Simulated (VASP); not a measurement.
# Li2TaO3 (I4/mmm) in VASP: single point with PBE

Aim: the single point of Li2TaO3 with PBE.

Everything below comes from runs of VASP 6.6.1. Logs are shortened: lines on timing, memory, paths and dates and some standing lists are left out, and cuts for length are marked.

### 1 The cell of the first run

The structure is tetragonal, space group I4/mmm (No. 139). The conventional cell has a = 3.061 Å, b = 3.061 Å, c = 12.364 Å, α = 90.00°, β = 90.00°, γ = 90.00°. Within 2.7 Å of Li (site symmetry 4mm) lie 6 O at 1.96 to 2.29 Å and 4 Li at 2.69 Å. Within 2.6 Å of Ta (site symmetry 4/mmm) lie 6 O at 1.93 to 2.16 Å. O (site symmetry 4/mmm) has 4 Ta at 2.16 Å and 2 Li at 2.29 Å and 12 O at 2.90 to 3.06 Å within 3.1 Å. Within 2.6 Å of O (site symmetry 4mm) lie 1 Ta at 1.93 Å and 5 Li at 1.96 to 2.19 Å.

The cell was generated, and may not be a known phase.

### 2 Single point, PBE

INCAR reads:

```
SYSTEM = Li2TaO3
ALGO = Normal ; EDIFF = 1E-6
ENCUT = 880 ; GGA = PE
GGA_COMPAT = .False. ; ISIF = 2
ISMEAR = 0 ; LASPH = .True.
LCHARG = .True. ; LELF = .True.
LREAL = .False. ; LVHAR = .True.
LWAVE = .False. ; NBANDS = 28
NELM = 120 ; PREC = Accurate
SIGMA = 0.1
```

KPOINTS reads:

```
k-points
0
Gamma
  12 12 12
  0 0 0
```

POSCAR reads:

```
Li2TaO3
1.0
    0.0000000000      2.1643285137      6.1822226858
    2.1642578394      0.0000000000      6.1822226858
    2.1642578394      2.1643285137      0.0000000000
Li Ta O
2 1 3
Direct
    0.3148771667      0.3148771667      0.6851228333
    0.6851228333      0.6851228333      0.3148771667
    0.0000000000      0.0000000000      0.0000000000
    0.5000000000      0.5000000000      0.5000000000
    0.8438502136      0.8438502136      0.1561497864
    0.1561497864      0.1561497864      0.8438502136
```

Potentials or basis: VASP PAW PBE potentials, release 64 (Li_sv, Ta_sv_GW, O).

Started as:

```console
> cat potpaw_PBE.64/Li_sv/POTCAR potpaw_PBE.64/Ta_sv_GW/POTCAR potpaw_PBE.64/O/POTCAR > POTCAR
> mpirun -np 1 vasp_std > vasp.out
```

OUTCAR:

```text
SYSTEM = Li2TaO3
   EDIFF = 1E-6
   ENCUT = 880
   GGA = PE
   ISIF = 2
   ISMEAR = 0
   LASPH = .True.
   LREAL = .False.
   NELM = 120
   PREC = Accurate

 ion  position               nearest neighbor table
   1  0.315  0.315  0.685-   6 1.96   5 2.19   5 2.19   5 2.19   5 2.19
   2  0.685  0.685  0.315-   5 1.96   6 2.19   6 2.19   6 2.19   6 2.19
   3  0.000  0.000  0.000-   5 1.93   6 1.93   4 2.16   4 2.16   4 2.16   4 2.16
   4  0.500  0.500  0.500-   3 2.16   3 2.16   3 2.16   3 2.16
   5  0.844  0.844  0.156-   3 1.93   2 1.96   1 2.19   1 2.19   1 2.19   1 2.19
   6  0.156  0.156  0.844-   3 1.93   1 1.96   2 2.19   2 2.19   2 2.19   2 2.19

  LATTYP: Found a face centered orthorhombic cell.
 ALAT       =     4.3285156788
 B/A-ratio  =     1.0000326552
 C/A-ratio  =     2.8565093185

  Lattice vectors:

 A1 = (   0.0000000000,   2.1643285137,   6.1822226858)
 A2 = (   2.1642578394,   0.0000000000,   6.1822226858)
 A3 = (   2.1642578394,   2.1643285137,   0.0000000000)

Analysis of symmetry for initial positions (statically):
=====================================================================
 Subroutine PRICEL returns:
 Original cell was already a primitive cell.

 Routine SETGRP: Setting up the symmetry group for a
 face centered orthorhombic supercell.

 Subroutine GETGRP returns: Found  8 space group operations
 (whereof  8 operations were pure point group operations)
 out of a pool of  8 trial point group operations.

The static configuration has the point symmetry D_2h.

Analysis of symmetry for dynamics (positions and initial velocities):
=====================================================================
 Subroutine PRICEL returns:
 Original cell was already a primitive cell.

 Routine SETGRP: Setting up the symmetry group for a
 face centered orthorhombic supercell.

 Subroutine GETGRP returns: Found  8 space group operations
 (whereof  8 operations were pure point group operations)
 out of a pool of  8 trial point group operations.

The dynamic configuration has the point symmetry D_2h.

 Subroutine INISYM returns: Found  8 space group operations
 (whereof  8 operations are pure point group operations),
 and found     1 'primitive' translations

----------------------------------------------------------------------------------------

                                     Primitive cell

  volume of cell :      57.9171

  direct lattice vectors                    reciprocal lattice vectors
     0.000000000  2.164328514  6.182222686    -0.231026078  0.231018534  0.080877061
     2.164257839  0.000000000  6.182222686     0.231026078 -0.231018534  0.080877061
[... 100 lines left out ...]
   ISYM   =      2    0-nonsym 1-usesym 2-fastsym
   POTIM  = 0.5000    time-step for ionic-motion
   TEBEG  =    0.0;   TEEND  =   0.0 temperature during run
   PSTRESS=    0.0 pullay stress
   NELECT =      37.0000    total number of electrons
   NUPDOWN=      -1.0000    fix difference up-down
   EMIN   =  10.00;   EMAX   =-10.00  energy-range for DOS
   EFERMI =   0.00;   METHOD = LEGACY
   ISMEAR =     0;   SIGMA  =   0.10  broadening in eV -4-tet -1-fermi 0-gaus
   EFERMI_NEDOS =   21; number of points for ismear=-14 and -15
   IALGO  =     38    algorithm
   IMIX   =      4    mixing-type and parameters
     AMIX     =   0.40;   BMIX     =  1.00
     AMIX_MAG =   1.60;   BMIX_MAG =  1.00
  volume/ion in A,a.u.               =       9.65        65.14
  Fermi-wavevector in a.u.,A,eV,Ry     =   1.409959  2.664436 27.048167  1.987984
  Thomas-Fermi vector in A             =   2.531962
   LORBIT       =      0    0 simple, 1 ext, 2 COOP (PROOUT), +10 PAW based schemes
   GGA     = PE    functional components
   LHFCALC =     F    Hartree Fock is set to
   AEXX    =    0.0000 exact exchange contribution
   IVDW    =     0    specifies the selected vdW correction
   LEPSILON=     F    determine dielectric tensor
   LRPA    =     F    only Hartree local field effects (RPA)
 non-spin polarized calculation
 Gauss-broadening in eV      SIGMA  =   0.10
  energy-cutoff  :      880.00
  volume of cell :       57.92
 maximum number of plane-waves:      3486
   NGX = 31   NGY = 31   NGZ = 15

 number of electron      37.0000003 magnetization

 Free energy of the ion-electron system (eV)
  ---------------------------------------------------
  ext. energy  EPLUGINS =         0.00000000
  ---------------------------------------------------
  free energy    TOTEN  =       -46.72495773 eV

  energy without entropy =      -46.72132606  energy(sigma->0) =      -46.72314189

 E-fermi :   7.5330     XC(G=0): -11.1472

 val. band max:        7.4920151718   @ k =  -0.4167   0.0833   0.4167
 cond. band min:       7.5595956393   @ k =  -0.1667   0.2500   0.4167
 fundamental gap:      0.0675804675
 Fermi energy:         7.5330104963

 k-point     1 :       0.0000    0.0000    0.0000
  band No.  band energies     occupation
      1     -62.7675      2.00000
      2     -38.7054      2.00000
      3     -38.6524      2.00000
      4     -29.3960      2.00000
      5     -29.0666      2.00000
      6     -29.0665      2.00000
[... 733 lines left out ...]
     27      16.6882      0.00000
     28      18.4469      0.00000

 [... further k-points ...]

------------------------ aborting loop because EDIFF is reached ----------------------------------------

  FORCE on cell =-STRESS in cart. coord.  units (eV):
  Direction    XX          YY          ZZ          XY          YZ          ZX
  --------------------------------------------------------------------------------------
  -------------------------------------------------------------------------------------
  Total        0.0112253     -0.0048655      0.1765976      0.0000000      0.0000000      0.0000000
  in kB        0.3105274     -0.1345961      4.8852700      0.0000000      0.0000000      0.0000000
  external PRESSURE =       1.6870671 kB  Pullay stress =       0.0000000 kB

 VOLUME and BASIS-vectors are now :
 -----------------------------------------------------------------------------
  energy-cutoff  :      880.00
  volume of cell :       57.92
      direct lattice vectors                 reciprocal lattice vectors
     0.000000000  2.164328514  6.182222686    -0.231026078  0.231018534  0.080877061
     2.164257839  0.000000000  6.182222686     0.231026078 -0.231018534  0.080877061
     2.164257839  2.164328514  0.000000000     0.231026078  0.231018534 -0.080877061

 POSITION                                       TOTAL-FORCE (eV/Angst)
 -----------------------------------------------------------------------------------
      2.16426      2.16433      3.89328         0.000000     -0.000000     -0.003893
      2.16426      2.16433      8.47116         0.000000     -0.000000      0.003893
      0.00000      0.00000      0.00000         0.000000     -0.000000      0.000000
      2.16426      2.16433      6.18222         0.000000      0.000000      0.000000
      2.16426      2.16433     10.43374         0.000000     -0.000000     -0.059637
      2.16426      2.16433      1.93071         0.000000     -0.000000      0.059637
 -----------------------------------------------------------------------------------
    total drift:                               -0.000000     -0.000000     -0.000000

  FREE ENERGIE OF THE ION-ELECTRON SYSTEM (eV)
  ---------------------------------------------------
  free  energy   TOTEN  =       -46.7249577272 eV

  energy  without entropy=      -46.7213260598  energy(sigma->0) =      -46.72314189
```

OSZICAR:

```text
N       E                     dE             d eps       ncg     rms          rms(c)
DAV:   1     0.372336565567E+03    0.37234E+03   -0.26898E+04 15680   0.205E+03
DAV:   2    -0.293275217395E+02   -0.40166E+03   -0.38869E+03 19292   0.450E+02
DAV:   3    -0.539014588251E+02   -0.24574E+02   -0.24316E+02 22004   0.105E+02
[... 11 lines left out ...]
DAV:  15    -0.467249961835E+02    0.35088E-02   -0.91439E-03 19252   0.639E-01    0.718E+00
DAV:  16    -0.467249597473E+02    0.36436E-04   -0.14623E-03 22708   0.212E-01    0.999E-01
DAV:  17    -0.467249601819E+02   -0.43453E-06   -0.80020E-05 20676   0.519E-02    0.296E-01
DAV:  18    -0.467249573720E+02    0.28098E-05   -0.14707E-05 20620   0.261E-02    0.128E-01
DAV:  19    -0.467249577272E+02   -0.35513E-06   -0.12110E-06 16092   0.747E-03
   1 F= -.46724958E+02 E0= -.46723142E+02  d E =-.363167E-02
```

stdout:

```text
POSCAR found type information on POSCAR LiTaO
 POSCAR found :  3 types and       6 ions
 scaLAPACK will be used
 LDA part: xc-table for (Slater+PW92), standard interpolation
 POSCAR, INCAR and KPOINTS ok, starting setup
 FFT: planning ... GRIDC
 FFT: planning ... GRID_SOFT
 FFT: planning ... GRID
 WAVECAR not read
 entering main loop
```

Run time: 38 min. Hardware: 1 thread of Intel Xeon 6975P-C (Granite Rapids), shared host; peak memory 1.1 GiB.

Results:

* Free energy: -46.7250 eV
* Pressure: 0.2 GPa
* Largest force: 0.060 eV/Å
* Band gap on the k mesh: zero (an odd number of electrons rules out a gap without spin polarisation)

Forces in eV/Å, atoms in the order of the input:
```
Li   0.000  0.000 -0.004
Li   0.000  0.000  0.004
Ta   0.000  0.000  0.000
O    0.000  0.000  0.000
O    0.000  0.000 -0.060
O    0.000  0.000  0.060
```

Caveat: spin-orbit coupling is left out, which moves the levels of the heavy elements; an odd number of electrons without spin polarisation forces a metal; a magnetic or distorted state may lie lower.

The gap in the log of VASP goes by the Fermi energy; the results here count the filled bands.